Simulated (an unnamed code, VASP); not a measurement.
Ge: VASP beside the unnamed code

```
Ge
1.0
     6.63274    0.00000    0.00000
     0.00000    6.63274    0.00000
     0.00000    0.00000    2.82179
Ge
6
Cartesian
  0.9007 2.4157 0.7054
  5.7321 4.2170 0.7054
  2.4157 5.7321 2.1163
  4.2170 0.9007 2.1163
  3.3164 3.3164 0.0000
  0.0000 0.0000 1.4109
```

Alike in both runs: functional PBE; k mesh 4 × 4 × 6; occupations gaussian, width 0.1 eV; no spin polarisation.

The unnamed code relaxed the structure, and its values are those at the end. VASP's run is a single point on that final structure, the one shown.

|  | VASP | unnamed code |
| --- | --- | --- |
| version | VASP 6.6.1 | unnamed code |
| potentials or method | VASP PAW PBE potentials, release 64 (Ge_d) | scalar-relativistic, plane waves, PAW |
| plane-wave cutoff (eV) | 520 | 420 |
| valence electrons in the cell | 84 | 84 |

```csv
,VASP,unnamed code,unnamed code less VASP
gap on the k mesh at the Fermi level (eV),none,none,-
pressure (GPa),-0.2,-0.2,+0.09
rms of the force components (eV/Å),0.003,0.003,+0.0007
```

A gap of «none» marks a metal or a gap that the smearing closes.

The k mesh is coarse, so the values compare programs but aren't converged.

Cost of the runs:

|  | VASP | unnamed code |
| --- | --- | --- |
| wall time | not given | 111 s |
| run on | 1 core | 1 thread |
| processor | Intel Xeon 8259CL | Arm Neoverse V1 |
| launch command | `mpirun -np 1 vasp_std > vasp.out` | `dft run input.yaml --threads 1 --pin off --max-ram 2560MiB --backend cpu --events-out ev --progress --plain --runs-dir out` |

Each run was timed once on a shared host, so it is rough. The unnamed code's time covers its whole relaxation, of 6 steps. The unnamed code was a development build.
